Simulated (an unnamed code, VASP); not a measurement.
# Two plane-wave programs on InP

```
In P
1.0
     4.09400    0.00000    0.00000
    -2.04700    3.54551    0.00000
     0.00000    0.00000   28.00000
In P
1 1
Direct
  0.33333 0.66667 0.50255
  0.66667 0.33333 0.49745
```

Alike in both runs: task single point; functional PBE; k mesh 9 × 9 × 1; occupations gaussian, width 0.02 eV; no spin polarisation.

|  | VASP | unnamed code |
| --- | --- | --- |
| version | VASP 6.6.1 | unnamed code |
| potentials or method | VASP PAW PBE potentials, release 64 (In_d, P) | scalar-relativistic, plane waves, PAW |
| plane-wave cutoff (eV) | 400 | 420 |
| valence electrons in the cell | 18 | 18 |

|  | VASP | unnamed code | unnamed code less VASP |
| --- | --- | --- | --- |
| gap on the k mesh at the Fermi level (eV) | 1.26 | 1.25 | -0.008 |
| least direct gap on the mesh (eV) | 1.62 | 1.62 | +0.005 |
| rms of the force components (eV/Å) | 0.110 | 0.110 | +0.0006 |

Atom by atom the forces differ by 0.001 eV/Å (rms over components). The functional is the same, so the differences come from potentials, cutoffs and numerics.

Run times:

- unnamed code: 8.5 s of wall time on 1 thread of an Arm Neoverse V1, started by `dft run input.yaml --threads 1 --pin off --max-ram 3072MiB --backend cpu --events-out ev --progress --plain --runs-dir out`.

Each time is that of a single run on a shared host, so it is rough. A time includes anything else that the run computed. The unnamed code was a development build. These times show the scale of the cost.
